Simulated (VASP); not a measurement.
# WO (F-43m) in VASP: further runs

WO is run at these levels: PBE+U; tasks: single point, relaxation of cell and atoms.

Everything below comes from runs of VASP 6.6.1. Logs are shortened: lines on timing, memory, paths and dates and some standing lists are left out, and cuts for length are marked.

**1. The cell of the first run**

It takes space group F-43m (No. 216, cubic). Conventional cell: a = 5.099 Å, b = 5.099 Å, c = 5.099 Å, α = 90.00°, β = 90.00°, γ = 90.00°. Within 2.9 Å of W (site symmetry -43m) lie 4 O at 2.21 Å. Within 2.9 Å of O (site symmetry -43m) lie 4 W at 2.21 Å.

**2. Single point, PBE+U, collinear spin, ferromagnetic start**

INCAR

```
  PREC = Accurate
  ENCUT = 520
  EDIFF = 1E-6
  ISMEAR = 0
  SIGMA = 0.02
  LREAL = False
  LASPH = True
  NELM = 150
  ALGO = Normal
  ISIF = 2
  LWAVE = False
  LCHARG = True
  ISPIN = 2
  MAGMOM = 1 0
  LORBIT = 11
  LMAXMIX = 4
  LDAU = True
  LDAUTYPE = 2
  LDAUL = 2 -1
  LDAUU = 6.2 0
  LDAUJ = 0 0
  LDAUPRINT = 1
  GGA = PE
  LELF = True
  LVHAR = True
  NBANDS = 21
```

KPOINTS

```
Automatic mesh
0
Gamma
  10 10 10
```

POSCAR

```
WO
1.0
    0.0000000000      2.5497450643      2.5497450643
    2.5497450643      0.0000000000      2.5497450643
    2.5497450643      2.5497450643      0.0000000000
W O
1 1
Direct
    0.0000000000      0.0000000000      0.0000000000
    0.2500000000      0.2500000000      0.2500000000
```

Potentials or basis: VASP PAW PBE potentials, release 64 (W_sv, O).

Launch:

```
$ cat potpaw_PBE.64/W_sv/POTCAR potpaw_PBE.64/O/POTCAR > POTCAR
$ mpirun -np 1 vasp_std > vasp.out
```

OUTCAR:

```text
PREC = Accurate
   ENCUT = 520
   EDIFF = 1E-6
   ISMEAR = 0
   LREAL = False
   LASPH = True
   NELM = 150
   ISIF = 2
   ISPIN = 2
   LORBIT = 11
   GGA = PE

 ion  position               nearest neighbor table
   1  0.000  0.000  0.000-   2 2.21   2 2.21   2 2.21   2 2.21
   2  0.250  0.250  0.250-   1 2.21   1 2.21   1 2.21   1 2.21

  LATTYP: Found a face centered cubic cell.
 ALAT       =     5.0994901286

  Lattice vectors:

 A1 = (   0.0000000000,   2.5497450643,   2.5497450643)
 A2 = (   2.5497450643,   0.0000000000,   2.5497450643)
 A3 = (   2.5497450643,   2.5497450643,   0.0000000000)

Analysis of symmetry for initial positions (statically):
=====================================================================
 Subroutine PRICEL returns:
 Original cell was already a primitive cell.

 Routine SETGRP: Setting up the symmetry group for a
 face centered cubic supercell.

 Subroutine GETGRP returns: Found 24 space group operations
 (whereof 24 operations were pure point group operations)
 out of a pool of 48 trial point group operations.

The static configuration has the point symmetry T_d .

Analysis of symmetry for dynamics (positions and initial velocities):
=====================================================================
 Subroutine PRICEL returns:
 Original cell was already a primitive cell.

 Routine SETGRP: Setting up the symmetry group for a
 face centered cubic supercell.

 Subroutine GETGRP returns: Found 24 space group operations
 (whereof 24 operations were pure point group operations)
 out of a pool of 48 trial point group operations.

The dynamic configuration has the point symmetry T_d .

Analysis of structural, dynamic, and magnetic symmetry:
=====================================================================
 Subroutine PRICEL returns:
[... 167 lines left out ...]
 -0.0000 -0.0000  0.0305  0.0000 -0.0000
  0.0000 -0.0000  0.0000  0.1866 -0.0000
  0.0000  0.0000 -0.0000 -0.0000  0.0305

 occupancies and eigenvectors

  o =  0.0305  v =  0.0000  0.0000  0.0000  0.0000  0.0000  0.0000 -0.0000  0.1160  0.0000  0.9932      0.0000  0.0000  0.0000  0.0000  0.0000  0.0000  0.0000  0.0000  0.0000  0.0000
  o =  0.0305  v =  0.0000  0.0000  0.0000  0.0000  0.0000  0.0000 -0.0000 -0.9932 -0.0000  0.1160      0.0000  0.0000  0.0000  0.0000  0.0000  0.0000  0.0000  0.0000  0.0000  0.0000
  o =  0.1866  v =  0.0000  0.0000  0.0000  0.0000  0.0000  0.0000 -0.9997  0.0000 -0.0253  0.0000      0.0000  0.0000  0.0000  0.0000  0.0000  0.0000  0.0000  0.0000  0.0000  0.0000
  o =  0.1866  v =  0.0000  0.0000  0.0000  0.0000  0.0000  0.0000  0.0253  0.0000 -0.9997  0.0000      0.0000  0.0000  0.0000  0.0000  0.0000  0.0000  0.0000  0.0000  0.0000  0.0000
  o =  0.1866  v =  0.0000  0.0000  0.0000  0.0000  0.0000  1.0000  0.0000  0.0000  0.0000  0.0000      0.0000  0.0000  0.0000  0.0000  0.0000  0.0000  0.0000  0.0000  0.0000  0.0000
  o =  0.2380  v =  0.0000 -0.9676  0.0000 -0.2526 -0.0000  0.0000  0.0000  0.0000  0.0000  0.0000      0.0000  0.0000  0.0000  0.0000  0.0000  0.0000  0.0000  0.0000  0.0000  0.0000
  o =  0.2380  v =  1.0000  0.0000  0.0000  0.0000  0.0000  0.0000  0.0000  0.0000  0.0000  0.0000      0.0000  0.0000  0.0000  0.0000  0.0000  0.0000  0.0000  0.0000  0.0000  0.0000
  o =  0.2380  v =  0.0000  0.2526 -0.0000 -0.9676  0.0000  0.0000  0.0000  0.0000  0.0000  0.0000      0.0000  0.0000  0.0000  0.0000  0.0000  0.0000  0.0000  0.0000  0.0000  0.0000
  o =  0.8242  v =  0.0000 -0.0000  0.5205 -0.0000  0.8538  0.0000  0.0000  0.0000  0.0000  0.0000      0.0000  0.0000  0.0000  0.0000  0.0000  0.0000  0.0000  0.0000  0.0000  0.0000
  o =  0.8242  v =  0.0000 -0.0000  0.8538 -0.0000 -0.5205  0.0000  0.0000  0.0000  0.0000  0.0000      0.0000  0.0000  0.0000  0.0000  0.0000  0.0000  0.0000  0.0000  0.0000  0.0000

 number of electron      19.9999995 magnetization       1.9996092

 Free energy of the ion-electron system (eV)
  ---------------------------------------------------
  ext. energy  EPLUGINS =         0.00000000
  ---------------------------------------------------
  free energy    TOTEN  =       -12.70415236 eV

  energy without entropy =      -12.70415236  energy(sigma->0) =      -12.70415236

 E-fermi :   6.8224     XC(G=0): -10.9833

 val. band max:        6.7186361592   @ k =   0.4000   0.0000   0.0000
 cond. band min:       7.4233122748   @ k =   0.3000   0.2000   0.0000
 fundamental gap:      0.7046761156
 Fermi energy:         6.8223873820

 spin component 1

 k-point     1 :       0.0000    0.0000    0.0000
  band No.  band energies     occupation
      1     -69.9984      1.00000
      2     -34.1507      1.00000
      3     -34.1506      1.00000
      4     -34.1505      1.00000
      5     -13.7990      1.00000
      6       0.0018      1.00000
[... 1145 lines left out ...]
     20      25.1792      0.00000
     21      27.4831      0.00000

 [... further k-points ...]
[... 5 lines left out ...]
  --------------------------------------------------------------------------------------
  -------------------------------------------------------------------------------------
  Total       -3.9263257     -3.9263257     -3.9263257     -0.0000000     -0.0000000     -0.0000000
  in kB     -189.7477485   -189.7477485   -189.7477485     -0.0000000     -0.0000000     -0.0000000
  external PRESSURE =    -189.7477485 kB  Pullay stress =       0.0000000 kB

 VOLUME and BASIS-vectors are now :
 -----------------------------------------------------------------------------
  energy-cutoff  :      520.00
  volume of cell :       33.15
      direct lattice vectors                 reciprocal lattice vectors
     0.000000000  2.549745064  2.549745064    -0.196098036  0.196098036  0.196098036
     2.549745064  0.000000000  2.549745064     0.196098036 -0.196098036  0.196098036
     2.549745064  2.549745064  0.000000000     0.196098036  0.196098036 -0.196098036

 POSITION                                       TOTAL-FORCE (eV/Angst)
 -----------------------------------------------------------------------------------
      0.00000      0.00000      0.00000        -0.000000     -0.000000     -0.000000
      1.27487      1.27487      1.27487         0.000000      0.000000      0.000000
 -----------------------------------------------------------------------------------
    total drift:                               -0.000000     -0.000000      0.000000

  FREE ENERGIE OF THE ION-ELECTRON SYSTEM (eV)
  ---------------------------------------------------
  free  energy   TOTEN  =       -12.7041523562 eV

  energy  without entropy=      -12.7041523562  energy(sigma->0) =      -12.70415236

 total charge

# of ion       s       p       d       tot
------------------------------------------
    1        2.278   6.175   2.948  11.401
    2        1.567   3.430   0.000   4.997
--------------------------------------------------
tot          3.845   9.606   2.948  16.398

 magnetization (x)

# of ion       s       p       d       tot
------------------------------------------
    1        0.027   0.010   1.727   1.765
    2       -0.000  -0.001   0.000  -0.001
--------------------------------------------------
tot          0.027   0.010   1.727   1.764
```

Run time: 2 min. Hardware: 1 thread of Intel Xeon 8259CL, shared host; peak memory 0.21 GiB.

Results:

```
Free energy                                           : -12.7042 eV
Pressure                                              : -19.0 GPa
Band gap on the k mesh                                : 0.70 eV, indirect (least direct gap 1.04 eV)
Net moment                                            : 2.00 μB per cell
Site moments                                          : W +1.76; O -0.00 μB
Valence electrons inside the program's atomic spheres : W 11.40; O 5.00
```

Levels at points of the mesh, in eV from the valence-band top:
Spin up:
```tsv
k point	band 9	band 10	band 11	band 12	band 13	band 14
(0.00, 0.00, 0.00)	-3.68	-3.68	-3.46	2.75	2.75	2.75
(0.50, 0.00, 0.00)	-3.00	-3.00	-0.65	1.77	1.93	1.93
(0.50, 0.50, 0.00)	-2.93	-2.77	-2.07	1.58	1.58	5.26
```
Spin down:
```
           k point  band 7  band 8  band 9  band 10  band 11  band 12
(0.00, 0.00, 0.00)   -6.42   -6.42   -2.90     2.51     2.51     3.57
(0.50, 0.00, 0.00)   -6.06   -6.06   -0.03     2.45     2.45     2.60
(0.50, 0.50, 0.00)   -5.66   -5.66   -1.47     1.44     2.69     2.69
```

Eigenvalues of the final occupation matrices:
| site | spin | trace | eigenvalues |
| --- | --- | --- | --- |
| site 1 d | 1 | 2.36 | 0.24 0.24 0.24 0.82 0.82 |
| site 1 d | 2 | 0.62 | 0.03 0.03 0.19 0.19 0.19 |

Caveat: spin-orbit coupling is left out, which moves the levels of the heavy elements.

(Continued in part 2 of 3.)
